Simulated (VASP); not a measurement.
**Zn: single point with PBEsol**

Crystal: Zn.

```
Zn
1.0
     2.63447    0.00000    0.00000
    -1.31723    2.28151    0.00000
     0.00000    0.00000    4.67626
Zn
2
Direct
  0.33333 0.66667 0.25000
  0.66667 0.33333 0.75000
```

```yaml
Program: VASP 6.6.1
Task: single point
Functional: PBEsol
Potentials_or_basis: VASP PAW PBE potentials, release 64 (Zn)
Cutoff: 500 eV
k_mesh: 9 × 9 × 4
Occupations: gaussian, width 0.1 eV
Spin: no spin polarisation
Dipole_correction: no
Further_INCAR_settings: ALGO = Normal; EDIFF = 1e-06; NBANDS = 19
```

| Item | Value |
| --- | --- |
| Pressure | 0.4 GPa |
| Band gap on the k mesh | zero (bands 12 and 13 overlap by 3.21 eV) |

Stress tensor (GPa, compression positive):
```
0.46 0.00 0.00
0.00 0.46 0.00
0.00 0.00 0.27
```

Levels at points of the mesh, in eV from the Fermi level:
| k point | band 9 | band 10 | band 11 | band 12 | band 13 | band 14 | band 15 | band 16 |
| --- | --- | --- | --- | --- | --- | --- | --- | --- |
| (0.00, 0.00, 0.00) | -7.56 | -7.26 | -7.26 | -3.91 | -2.51 | 15.89 | 17.41 | 17.41 |
| (0.00, 0.00, 0.50) | -7.38 | -7.38 | -7.38 | -7.38 | 5.68 | 5.68 | 18.91 | 18.91 |

It took 10 s on 1 thread of Intel Xeon 8481C, on a shared host, peak memory 0.14 GiB.

Caveat: the PAW data sets were made with another functional, which shifts forces and pressure a little.
